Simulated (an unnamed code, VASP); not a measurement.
# CrSi8Mo3: VASP beside the unnamed code

```
CELL_PARAMETERS angstrom
4.50967 0.00000 0.00000
0.00000 4.50967 0.00000
0.00000 0.00000 7.79690
ATOMIC_POSITIONS crystal
Cr 0.00000 0.00000 0.50000
Si 0.00000 0.50000 0.66155
Si 0.00000 0.00000 0.17030
Si 0.50000 0.50000 0.16578
Si 0.50000 0.00000 0.66155
Si 0.00000 0.50000 0.33845
Si 0.00000 0.00000 0.82970
Si 0.50000 0.50000 0.83422
Si 0.50000 0.00000 0.33845
Mo 0.00000 0.50000 0.00000
Mo 0.50000 0.50000 0.50000
Mo 0.50000 0.00000 0.00000
```

Alike in both runs: functional PBE; k mesh 8 × 8 × 6; occupations gaussian, width 0.1 eV; no spin polarisation.

The unnamed code relaxed the structure, and its values are those at the end. VASP's run is a single point on that final structure, the one shown.

|  | VASP | unnamed code |
| --- | --- | --- |
| version | VASP 6.6.1 | unnamed code |
| potentials or method | VASP PAW PBE potentials, release 64 (Cr_pv, Si, Mo_sv), cutoff 520 eV | scalar-relativistic, plane waves, PAW |
| valence electrons in the cell | 86 | 88 |

|  | VASP | unnamed code | unnamed code less VASP |
| --- | --- | --- | --- |
| gap on the k mesh at the Fermi level (eV) | none | none | - |
| pressure (GPa) | 0.2 | 0.0 | -0.14 |

A gap of «none» marks a metal or a gap that the smearing closes. VASP's potentials hold 86 valence electrons a cell and the unnamed code's 88, so a difference there can come from the potentials and not from the codes.

How long it took:

|  | VASP | unnamed code |
| --- | --- | --- |
| wall time | not given | 176 s |
| run on | 1 core | 1 thread |
| processor | Intel Xeon Platinum 8259CL (Skylake/Cascade Lake) | Intel Xeon at 2.7 GHz |
| launch command | `mpirun -np 1 vasp_std > vasp.out` | `dft run input.yaml --threads 1 --pin off --max-ram 2560MiB --backend cpu --events-out ev --progress --plain --runs-dir out` |

Each time is that of a single run on a host shared with other jobs, which can slow it. The unnamed code's time covers its whole relaxation, of 4 steps. The unnamed code was a development build.
